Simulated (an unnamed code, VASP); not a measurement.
# C: VASP beside the unnamed code

```
CELL_PARAMETERS angstrom
-2.41055 2.41030 2.41021
2.41059 -2.41032 2.41028
2.41059 2.41036 -2.41024
ATOMIC_POSITIONS crystal
C 0.32549 0.00002 0.00002
C 0.67451 0.67453 0.67453
C 0.00001 0.32547 0.99999
C 0.99999 0.99998 0.32546
C 0.99999 0.67453 0.00001
C 0.32548 0.32547 0.32547
C 0.67451 0.99998 0.99998
C 0.00001 0.00002 0.67454
```

Change from the starting cell: all atoms moved at random, sigma 0.02 Å a component; relaxed back.

Alike in both runs: functional LDA; k mesh 6 × 6 × 6; occupations gaussian, width 0.05 eV; no spin polarisation.

The unnamed code relaxed the structure, and its values are those at the end. VASP's run is a single point on that final structure, the one shown.

|  | VASP | unnamed code |
| --- | --- | --- |
| version | VASP 6.6.1 | unnamed code |
| potentials or method | VASP PAW LDA potentials, release 64 (C) | scalar-relativistic, plane waves, PAW |
| plane-wave cutoff (eV) | 600 | 420 |
| valence electrons in the cell | 32 | 32 |

VASP gave:

* gap on the k mesh at the Fermi level (eV): 2.90
* least direct gap on the mesh (eV): 3.82
* pressure (GPa): 0.6
* rms of the force components (eV/Å): 0.024

Q: Which values does the unnamed code return?

A: gap on the k mesh at the Fermi level (eV): 2.91; least direct gap on the mesh (eV): 3.84; pressure (GPa): 0.0; rms of the force components (eV/Å): 0.001.

LDA's correlation is that of Perdew and Zunger in VASP and of Perdew and Wang (1992) in the unnamed code.

Cost of the runs:

- unnamed code: 36 s of wall time on 2 threads of an Arm Neoverse V2, started by `dft run input.yaml --threads 2 --pin off --max-ram 5120MiB --backend cpu --events-out ev --progress --plain --runs-dir out`.

Each time is that of a single run on a shared host, so it is rough. The unnamed code's time covers its whole relaxation, of 5 steps. The unnamed code was a development build.
